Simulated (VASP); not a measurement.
Write the native input for VASP 6.6.1 that does the following.

| Property | Result |
| --- | --- |
| Task | single point |
| Functional | PBE |
| Potentials or basis | VASP PAW PBE potentials, release 64 (Cs_sv) |
| Cutoff | 500 eV |
| k mesh | 9 × 9 × 9 |
| Occupations | fermi-dirac, width 0.03 eV |
| Spin | no spin polarisation |
| Dipole correction | no |
| Further INCAR settings | ALGO = Normal; EDIFF = 1e-06; NBANDS = 10 |

The structure of Cs lies in POSCAR:

```
Cs
1.0
   -3.0861833234      3.0861833234      3.0861833234
    3.0861833234     -3.0861833234      3.0861833234
    3.0861833234      3.0861833234     -3.0861833234
Cs
1
Direct
    0.0000000000      0.0000000000      0.0000000000
```

The input as run:

INCAR

```
SYSTEM = Cs
PREC     = Accurate       ! precision mode
ENCUT    = 500            ! plane-wave cutoff, eV
EDIFF    = 1E-6           ! SCF threshold, eV
ISMEAR   = -1             ! smearing method
SIGMA    = 0.03           ! smearing width, eV
LREAL    = .FALSE.        ! projectors in reciprocal space
LASPH    = .TRUE.         ! aspherical terms in the spheres
NELM     = 120            ! most SCF steps
ALGO     = Normal         ! electronic algorithm
ISIF     = 2              ! what is computed and relaxed
LWAVE    = .FALSE.        ! write WAVECAR
LCHARG   = .FALSE.        ! write CHGCAR
GGA      = PE             ! functional
NBANDS   = 10             ! bands
GGA_COMPAT= .FALSE.
```

KPOINTS

```
Automatic mesh
0
G
  9 9 9
  0 0 0
```

Potentials or basis: VASP PAW PBE potentials, release 64 (Cs_sv).

Launch:

```console
$ cat potpaw_PBE.64/Cs_sv/POTCAR > POTCAR
$ mpirun -np 1 vasp_std > vasp.out
```

It gave:

```json
{
 "Pressure": "0.0 GPa",
 "Band gap on the k mesh": "zero (an odd number of electrons rules out a gap without spin polarisation)"
}
```

Caveat: spin-orbit coupling is left out, which moves the levels of the heavy elements.

Run time: 23 s on 1 thread of Intel Xeon 8481C, on a shared host, peak memory 0.24 GiB.
